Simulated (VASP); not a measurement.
**W: single point with PBE**

W, a slab with vacuum:

```
W
1.0
     2.87429    0.00000    0.00000
    -0.95810    2.70991    0.00000
     0.00000    0.00000   28.32435
W
4
Cartesian
  2.8620 0.0087 15.1472
  0.9428 1.3658 17.2970
  2.8598 0.0102 19.4811
  0.9425 1.3660 21.5490
```

```
Program             : VASP 6.6.1
Task                : single point
Functional          : PBE
Potentials or basis : VASP PAW PBE potentials, release 64 (W_sv)
Cutoff              : 400 eV
k mesh              : 18 × 18 × 1
Occupations         : methfessel-paxton, width 0.1 eV
Spin                : no spin polarisation
```

```
Largest force          : 0.785 eV/Å
Band gap on the k mesh : zero (bands 28 and 29 overlap by 1.67 eV)
```

Forces on the atoms (eV/Å):
```
W   -0.011  0.008  0.622
W    0.015 -0.011 -0.785
W   -0.010  0.007  0.112
W    0.005 -0.004  0.052
```

Levels at points of the mesh, in eV from the Fermi level:
```tsv
k point	band 25	band 26	band 27	band 28	band 29	band 30	band 31	band 32
(0.00, 0.00, 0.00)	-1.39	-0.93	-0.90	-0.80	-0.07	0.14	1.01	1.36
(0.50, 0.00, 0.00)	-1.47	-1.43	0.45	0.48	1.50	1.53	1.63	1.70
(0.50, 0.50, 0.00)	-1.65	0.69	0.73	1.08	1.08	1.52	2.24	3.36
```

Wall time 16 min on 1 thread of Oxide Virtual Turin-like Processor (shared host), peak memory 0.44 GiB.

Caveat: spin-orbit coupling is left out, which moves the levels of the heavy elements.
